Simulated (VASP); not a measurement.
# B3As4 (P6/mmm) in VASP: single point with PBE

Aim: the single point of B3As4 with PBE.

All numbers are computed with VASP 6.6.1; they aren't measurements. Logs are shortened: lines on timing, memory, paths and dates and some standing lists are left out, and cuts for length are marked.

## (1) The cell of the first run

It takes space group P6/mmm (No. 191, hexagonal). Conventional cell: a = 4.538 Å, b = 4.538 Å, c = 7.051 Å, α = 90.00°, β = 90.00°, γ = 120.00°. Within 2.7 Å of B (site symmetry -6m2) lie 2 As at 2.00 Å and 3 B at 2.62 Å. Within 4.0 Å of B (site symmetry 6/mmm) lie 12 As at 3.03 Å. As (site symmetry 3m) has 1 B at 2.00 Å and 3 As at 2.62 Å within 2.7 Å.

The cell was generated, and may not be a known phase.

## (2) Single point, PBE

Contents of INCAR:

```
ALGO = Normal
EDIFF = 1E-6
ENCUT = 500
GGA = PE
GGA_COMPAT = F
ISIF = 2
ISMEAR = 0
LASPH = T
LCHARG = F
LREAL = F
LWAVE = F
NBANDS = 24
NELM = 120
PREC = Accurate
SIGMA = 0.2
```

Contents of KPOINTS:

```
k-points
0
Gamma
  4 4 3
```

Contents of POSCAR:

```
B3As4
1.0
    4.5380994791      0.0000000000      0.0000000000
   -2.2690497396      3.9301094338      0.0000000000
    0.0000000000      0.0000000000      7.0511670335
B As
3 4
Direct
    0.3333333333      0.6666666667      0.0000000000
    0.6666666667      0.3333333333      0.0000000000
    0.0000000000      0.0000000000      0.5000000000
    0.3333333333      0.6666666667      0.2833678499
    0.3333333333      0.6666666667      0.7166321501
    0.6666666667      0.3333333333      0.7166321501
    0.6666666667      0.3333333333      0.2833678499
```

Potentials or basis: VASP PAW PBE potentials, release 64 (B, As).

Command:

```bash
$ cat potpaw_PBE.64/B/POTCAR potpaw_PBE.64/As/POTCAR > POTCAR
$ mpirun -np 1 vasp_std > vasp.out
```

OUTCAR:

```text
EDIFF = 1E-6
   ENCUT = 500
   GGA = PE
   ISIF = 2
   ISMEAR = 0
   LASPH = T
   LREAL = F
   NELM = 120
   PREC = Accurate

 ion  position               nearest neighbor table
   1  0.333  0.667  0.000-   4 2.00   5 2.00
   2  0.667  0.333  0.000-   6 2.00   7 2.00
   3  0.000  0.000  0.500-
   4  0.333  0.667  0.283-   1 2.00   7 2.62   7 2.62   7 2.62
   5  0.333  0.667  0.717-   1 2.00   6 2.62   6 2.62   6 2.62
   6  0.667  0.333  0.717-   2 2.00   5 2.62   5 2.62   5 2.62
   7  0.667  0.333  0.283-   2 2.00   4 2.62   4 2.62   4 2.62

  LATTYP: Found a hexagonal cell.
 ALAT       =     4.5380994791
 C/A-ratio  =     1.5537709268

  Lattice vectors:

 A1 = (   4.5380994791,   0.0000000000,   0.0000000000)
 A2 = (  -2.2690497396,   3.9301094338,   0.0000000000)
 A3 = (   0.0000000000,   0.0000000000,   7.0511670335)

Analysis of symmetry for initial positions (statically):
=====================================================================
 Subroutine PRICEL returns:
 Original cell was already a primitive cell.

 Routine SETGRP: Setting up the symmetry group for a
 hexagonal supercell.

 Subroutine GETGRP returns: Found 24 space group operations
 (whereof 24 operations were pure point group operations)
 out of a pool of 24 trial point group operations.

The static configuration has the point symmetry D_6h.

Analysis of symmetry for dynamics (positions and initial velocities):
=====================================================================
 Subroutine PRICEL returns:
 Original cell was already a primitive cell.

 Routine SETGRP: Setting up the symmetry group for a
 hexagonal supercell.

 Subroutine GETGRP returns: Found 24 space group operations
 (whereof 24 operations were pure point group operations)
 out of a pool of 24 trial point group operations.

The dynamic configuration has the point symmetry D_6h.

 Subroutine INISYM returns: Found 24 space group operations
 (whereof 24 operations are pure point group operations),
 and found     1 'primitive' translations

----------------------------------------------------------------------------------------

                                     Primitive cell

  volume of cell :     125.7592

  direct lattice vectors                    reciprocal lattice vectors
     4.538099479  0.000000000  0.000000000     0.220356562  0.127222920  0.000000000
    -2.269049740  3.930109434  0.000000000     0.000000000  0.254445841  0.000000000
     0.000000000  0.000000000  7.051167033     0.000000000  0.000000000  0.141820495

  length of vectors
     4.538099479  4.538099479  7.051167033     0.254445841  0.254445841  0.141820495

  position of ions in fractional coordinates (direct lattice)
     0.333333333  0.666666667  0.000000000
     0.666666667  0.333333333  0.000000000
     0.000000000  0.000000000  0.500000000
     0.333333333  0.666666667  0.283367850
     0.333333333  0.666666667  0.716632150
     0.666666667  0.333333333  0.716632150
     0.666666667  0.333333333  0.283367850

  ion indices of the primitive-cell ions
   primitive index   ion index
                 1           1
                 2           2
                 3           3
                 4           4
                 5           5
                 6           6
                 7           7

----------------------------------------------------------------------------------------

 KPOINTS: k-points

Automatic generation of k-mesh.
 Grid dimensions read from file:
 generate k-points for:    4    4    3

 Generating k-lattice:

  Cartesian coordinates                     Fractional coordinates (reciprocal lattice)
     0.055089141  0.031805730  0.000000000     0.250000000  0.000000000  0.000000000
     0.000000000  0.063611460  0.000000000     0.000000000  0.250000000  0.000000000
     0.000000000  0.000000000  0.047273498     0.000000000  0.000000000  0.333333333

  Length of vectors
     0.063611460  0.063611460  0.047273498

  Shift w.r.t. Gamma in fractional coordinates (k-lattice)
     0.000000000  0.000000000  0.000000000

 Subroutine IBZKPT returns following result:
 ===========================================

 Found      8 irreducible k-points:

 Following reciprocal coordinates:
            Coordinates               Weight
  0.000000  0.000000  0.000000      1.000000
  0.250000  0.000000  0.000000      6.000000
  0.500000  0.000000  0.000000      3.000000
  0.250000  0.250000  0.000000      6.000000
  0.000000  0.000000  0.333333      2.000000
  0.250000  0.000000  0.333333     12.000000
  0.500000  0.000000  0.333333      6.000000
  0.250000  0.250000  0.333333     12.000000
   k-points           NKPTS =      8   k-points in BZ     NKDIM =      8   number of bands    NBANDS=     24
   number of dos      NEDOS =    301   number of ions     NIONS =      7
   total plane-waves  NPLWV =  69984
   dimension x,y,z NGX =    36 NGY =   36 NGZ =   54
   dimension x,y,z NGXF=    72 NGYF=   72 NGZF=  108
   ions per type =               3   4
   NGX,Y,Z   is equivalent  to a cutoff of  13.19, 13.19, 12.73 a.u.
   NGXF,Y,Z  is equivalent  to a cutoff of  26.38, 26.38, 25.46 a.u.
 SYSTEM =  unknown system
   PREC   = accura    normal or accurate (medium, high low for compatibility)
   ISTART =      0    job   : 0-new  1-cont  2-samecut
   ICHARG =      2    charge: 1-file 2-atom 10-const
   ISPIN  =      1    spin polarized calculation?
   LNONCOLLINEAR =      F non collinear calculations
   LSORBIT =      F    spin-orbit coupling
   LASPH  =      T    aspherical Exc in radial PAW
   ENCUT  =  500.0 eV  36.75 Ry    6.06 a.u.   8.27  8.27 12.86*2*pi/ulx,y,z
   NELM   =    120;   NELMIN=  2; NELMDL= -5     # of ELM steps
   EDIFF  = 0.1E-05   stopping-criterion for ELM
   LREAL  =      F    real-space projection
   EDIFFG = 0.1E-04   stopping-criterion for IOM
   NSW    =      0    number of steps for IOM
   IBRION =     -1    ionic relax: 0-MD 1-quasi-New 2-CG
   NFREE  =      0    steps in history (QN), initial steepest desc. (CG)
   ISIF   =      2    stress and relaxation
   ISYM   =      2    0-nonsym 1-usesym 2-fastsym
   POTIM  = 0.5000    time-step for ionic-motion
   TEBEG  =    0.0;   TEEND  =   0.0 temperature during run
   PSTRESS=    0.0 pullay stress
   NELECT =      29.0000    total number of electrons
   NUPDOWN=      -1.0000    fix difference up-down
   EMIN   =  10.00;   EMAX   =-10.00  energy-range for DOS
   EFERMI =   0.00;   METHOD = LEGACY
   ISMEAR =     0;   SIGMA  =   0.20  broadening in eV -4-tet -1-fermi 0-gaus
   EFERMI_NEDOS =   21; number of points for ismear=-14 and -15
   IALGO  =     38    algorithm
   IMIX   =      4    mixing-type and parameters
     AMIX     =   0.40;   BMIX     =  1.00
     AMIX_MAG =   1.60;   BMIX_MAG =  1.00
  volume/ion in A,a.u.               =      17.97       121.24
  Fermi-wavevector in a.u.,A,eV,Ry     =   1.003909  1.897113 13.712400  1.007833
  Thomas-Fermi vector in A             =   2.136491
   LORBIT       =      0    0 simple, 1 ext, 2 COOP (PROOUT), +10 PAW based schemes
   GGA     = PE    functional components
   LHFCALC =     F    Hartree Fock is set to
   AEXX    =    0.0000 exact exchange contribution
   IVDW    =     0    specifies the selected vdW correction
   LEPSILON=     F    determine dielectric tensor
   LRPA    =     F    only Hartree local field effects (RPA)
 non-spin polarized calculation
 Gauss-broadening in eV      SIGMA  =   0.20
  energy-cutoff  :      500.00
  volume of cell :      125.76
 maximum number of plane-waves:      3200
 NGX is ok and might be reduce to    36

 number of electron      29.0000002 magnetization

 Free energy of the ion-electron system (eV)
  ---------------------------------------------------
  ext. energy  EPLUGINS =         0.00000000
  ---------------------------------------------------
  free energy    TOTEN  =       -29.49812783 eV

  energy without entropy =      -29.43885898  energy(sigma->0) =      -29.46849341

 E-fermi :   4.2277     XC(G=0):  -9.7185

 val. band max:        4.0853992996   @ k =   0.2500   0.2500   0.3333
 cond. band min:       4.3288235569   @ k =   0.2500   0.2500   0.0000
 fundamental gap:      0.2434242573
 Fermi energy:         4.2276887996

 k-point     1 :       0.0000    0.0000    0.0000
  band No.  band energies     occupation
      1     -10.3089      2.00000
      2      -9.1403      2.00000
      3      -4.7248      2.00000
      4      -4.7101      2.00000
      5      -3.7949      2.00000
      6      -0.3706      2.00000
[... 16 lines left out ...]
     23       6.0455      0.00000
     24      10.2291      0.00000

 k-point     2 :       0.2500    0.0000    0.0000
  band No.  band energies     occupation
      1      -9.8561      2.00000
      2      -8.7035      2.00000
      3      -6.0817      2.00000
      4      -5.0555      2.00000
      5      -4.2786      2.00000
      6      -1.0528      2.00000
[... 16 lines left out ...]
     23       7.9098      0.00000
     24       9.1727      0.00000

 k-point     3 :       0.5000    0.0000    0.0000
  band No.  band energies     occupation
      1      -8.9990      2.00000
      2      -7.8914      2.00000
      3      -7.5771      2.00000
      4      -6.4596      2.00000
      5      -3.2858      2.00000
      6      -2.5818      2.00000
[... 16 lines left out ...]
     23       8.5101      0.00000
     24       8.8718      0.00000

 k-point     4 :       0.2500    0.2500    0.0000
  band No.  band energies     occupation
      1      -9.0392      2.00000
      2      -7.9188      2.00000
      3      -7.4636      2.00000
      4      -6.3893      2.00000
      5      -3.4979      2.00000
      6      -2.7168      2.00000
[... 16 lines left out ...]
     23       9.5970      0.00000
     24       9.8006      0.00000

 k-point     5 :       0.0000    0.0000    0.3333
  band No.  band energies     occupation
      1     -10.0961      2.00000
      2      -9.5127      2.00000
      3      -4.5294      2.00000
      4      -4.0835      2.00000
      5      -3.7959      2.00000
      6      -1.6879      2.00000
[... 16 lines left out ...]
     23       7.6053      0.00000
     24       9.6112      0.00000

 k-point     6 :       0.2500    0.0000    0.3333
  band No.  band energies     occupation
      1      -9.6430      2.00000
      2      -9.0728      2.00000
      3      -5.8813      2.00000
      4      -5.3857      2.00000
      5      -3.3730      2.00000
      6      -1.4712      2.00000
[... 16 lines left out ...]
     23       7.9335      0.00000
     24       9.8572      0.00000

 k-point     7 :       0.5000    0.0000    0.3333
  band No.  band energies     occupation
      1      -8.7872      2.00000
      2      -8.2483      2.00000
      3      -7.3659      2.00000
      4      -6.8232      2.00000
      5      -2.3836      2.00000
      6      -2.0921      2.00000
[... 16 lines left out ...]
     23       8.8393      0.00000
     24       9.7741      0.00000

 k-point     8 :       0.2500    0.2500    0.3333
  band No.  band energies     occupation
      1      -8.8268      2.00000
      2      -8.2801      2.00000
      3      -7.2556      2.00000
      4      -6.7366      2.00000
      5      -2.8939      2.00000
      6      -2.2773      2.00000
[... 16 lines left out ...]
     23       9.3040      0.00000
     24       9.8396      0.00000

------------------------ aborting loop because EDIFF is reached ----------------------------------------

  FORCE on cell =-STRESS in cart. coord.  units (eV):
  Direction    XX          YY          ZZ          XY          YZ          ZX
  --------------------------------------------------------------------------------------
  -------------------------------------------------------------------------------------
  Total        0.3582496      0.3582496      0.8915711     -0.0000000     -0.0000000     -0.0000000
  in kB        4.5641156      4.5641156     11.3586543     -0.0000000     -0.0000000     -0.0000000
  external PRESSURE =       6.8289618 kB  Pullay stress =       0.0000000 kB

 VOLUME and BASIS-vectors are now :
 -----------------------------------------------------------------------------
  energy-cutoff  :      500.00
  volume of cell :      125.76
      direct lattice vectors                 reciprocal lattice vectors
     4.538099479  0.000000000  0.000000000     0.220356562  0.127222920  0.000000000
    -2.269049740  3.930109434  0.000000000     0.000000000  0.254445841  0.000000000
     0.000000000  0.000000000  7.051167033     0.000000000  0.000000000  0.141820495

 POSITION                                       TOTAL-FORCE (eV/Angst)
 -----------------------------------------------------------------------------------
     -0.00000      2.62007      0.00000        -0.000000      0.000000      0.000000
      2.26905      1.31004      0.00000         0.000000     -0.000000     -0.000000
      0.00000      0.00000      3.52558        -0.000000      0.000000      0.000000
     -0.00000      2.62007      1.99807         0.000000      0.000000      0.125924
     -0.00000      2.62007      5.05309        -0.000000      0.000000     -0.125924
      2.26905      1.31004      5.05309         0.000000     -0.000000     -0.125924
      2.26905      1.31004      1.99807        -0.000000     -0.000000      0.125924
 -----------------------------------------------------------------------------------
    total drift:                               -0.000000      0.000000      0.000000

  FREE ENERGIE OF THE ION-ELECTRON SYSTEM (eV)
  ---------------------------------------------------
  free  energy   TOTEN  =       -29.4981278342 eV

  energy  without entropy=      -29.4388589790  energy(sigma->0) =      -29.46849341
```

It took 34 s on 1 thread of Intel Xeon (Emerald Rapids), shared host; peak memory 0.24 GiB.

What came out:

```yaml
Free_energy: -29.4981 eV
Pressure: 0.7 GPa
Largest_force: 0.126 eV/Å
Band_gap_on_the_k_mesh: zero (an odd number of electrons rules out a gap without spin polarisation)
```

Forces on the atoms (eV/Å):
```
B    0.000  0.000  0.000
B    0.000  0.000  0.000
B    0.000  0.000  0.000
As   0.000  0.000  0.126
As   0.000  0.000 -0.126
As   0.000  0.000 -0.126
As   0.000  0.000  0.126
```

Caveat: the k points lie up to 0.40 Å⁻¹ apart, too coarse for converged energies and pressures of a metal; an odd number of electrons without spin polarisation forces a metal; a magnetic or distorted state may lie lower.

The gap in the log of VASP goes by the Fermi energy; the results here count the filled bands.